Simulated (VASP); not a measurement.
Set up this calculation in VASP 6.6.1, as the native input.

```
Task                   : single point
Functional             : r2SCAN
Potentials or basis    : VASP PAW PBE potentials, release 64 (Y_sv)
Cutoff                 : 520 eV
k mesh                 : 18 × 18 × 10
Occupations            : fermi-dirac, width 0.15 eV
Spin                   : no spin polarisation
Dipole correction      : no
Further INCAR settings : ALGO = Normal; EDIFF = 1e-06; NBANDS = 18
```

The system is Y.

```
Y
1.0
     3.67867    0.00000    0.00000
    -1.83934    3.18582    0.00000
     0.00000    0.00000    5.74692
Y
2
Direct
  0.33333 0.66667 0.25000
  0.66667 0.33333 0.75000
```

The input as run:

POSCAR

```
Y
1.0
    3.6786721854      0.0000000029      0.0000000000
   -1.8393360952      3.1858235633      0.0000000000
    0.0000000000      0.0000000000      5.7469204937
Y
2
Direct
    0.3333333333      0.6666666667      0.2500000000
    0.6666666667      0.3333333333      0.7500000000
```

INCAR.step1

```
PREC     = Accurate       # precision mode
ENCUT    = 520            # plane-wave cutoff, eV
ISMEAR   = -1             # smearing method
SIGMA    = 0.15           # smearing width, eV
LREAL    = False          # projectors in reciprocal space
LASPH    = True           # aspherical terms in the spheres
NELM     = 80             # most SCF steps
NBANDS   = 18             # bands
GGA      = PE             # functional
ALGO     = Normal         # electronic algorithm
EDIFF    = 1E-4           # SCF threshold, eV
LWAVE    = True           # write WAVECAR
LCHARG   = False          # write CHGCAR
```

INCAR.step2

```
PREC     = Accurate       # precision mode
ENCUT    = 520            # plane-wave cutoff, eV
EDIFF    = 1E-6           # SCF threshold, eV
ISMEAR   = -1             # smearing method
SIGMA    = 0.15           # smearing width, eV
LREAL    = False          # projectors in reciprocal space
LASPH    = True           # aspherical terms in the spheres
NELM     = 80             # most SCF steps
ALGO     = Normal         # electronic algorithm
ISIF     = 2              # what is computed and relaxed
LWAVE    = False          # write WAVECAR
LCHARG   = True           # write CHGCAR
METAGGA  = R2SCAN         # meta-GGA
LMIXTAU  = True         
LELF     = True           # ELF
LVHAR    = True         
NBANDS   = 18             # bands
ISTART   = 1
```

KPOINTS

```
Automatic mesh
0
Gamma
  18 18 10
```

Potentials or basis: VASP PAW PBE potentials, release 64 (Y_sv).

Run with:

```console
$ cat potpaw_PBE.64/Y_sv/POTCAR > POTCAR
$ cp INCAR.step1 INCAR
$ mpirun -np 1 vasp_std > vasp.out
$ cp INCAR.step2 INCAR
$ mpirun -np 1 vasp_std > vasp.out
```

Results of the run:

```yaml
Pressure: 0.0 GPa
Band_gap_on_the_k_mesh: zero (bands 11 and 12 overlap by 1.62 eV)
```

Caveat: the PAW data sets were made with another functional, which shifts forces and pressure a little.

It took 10 min on 1 thread of Intel(R) Xeon(R) Platinum 8488C (Sapphire Rapids), with other jobs on the host, peak memory 0.38 GiB.
